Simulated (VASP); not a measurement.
A run of VASP 6.6.1 is set up as follows.

INCAR

```
PREC = Accurate
ENCUT = 520
EDIFF = 1E-6
ISMEAR = -1
SIGMA = 0.02
LREAL = False
LASPH = True
NELM = 100
ALGO = Normal
ISIF = 2
LWAVE = False
LCHARG = False
GGA = PE
NBANDS = 51
```

Contents of KPOINTS:

```
regular mesh
0
Gamma
  4 4 4
```

The input POSCAR:

```
In4BiSb3
1.0
    4.7815530759      0.0000000000      0.0000000000
    0.0000000000      4.7808702359      6.7452340974
    0.0000000000     -4.7808702359      6.7452340974
Sb Bi In
3 1 4
Direct
    0.0000000000     -0.0001885286     -0.0001885286
    0.5000000000     -0.0005235520      0.5005362494
    0.5000000000      0.5005362494     -0.0005235520
    0.0000000000      0.5003612896      0.5003612896
    0.5000000000      0.8752379563      0.8752379563
    0.0000000000      0.8804833923      0.3728202550
    0.0000000000      0.3728202550      0.8804833923
    0.5000000000      0.3712729380      0.3712729380
```

Potentials or basis: VASP PAW PBE potentials, release 64 (Sb, Bi_d, In_d).

The run is started by

```sh
$ cat potpaw_PBE.64/Sb/POTCAR potpaw_PBE.64/Bi_d/POTCAR potpaw_PBE.64/In_d/POTCAR > POTCAR
$ mpirun -np 1 vasp_std > vasp.out
```

(1) What does it give for the pressure?

(2) What does it give for the band gap on the k mesh?

Results:

(1) -0.9 GPa.

(2) 0.02 eV.

Caveat: spin-orbit coupling is left out, which moves the levels of the heavy elements.

The PBE single point behind this (8 atoms in its input) took 4.9 min on one MPI rank of Intel Xeon Platinum 8259CL (Skylake/Cascade Lake). The host was shared, so the time is rough.
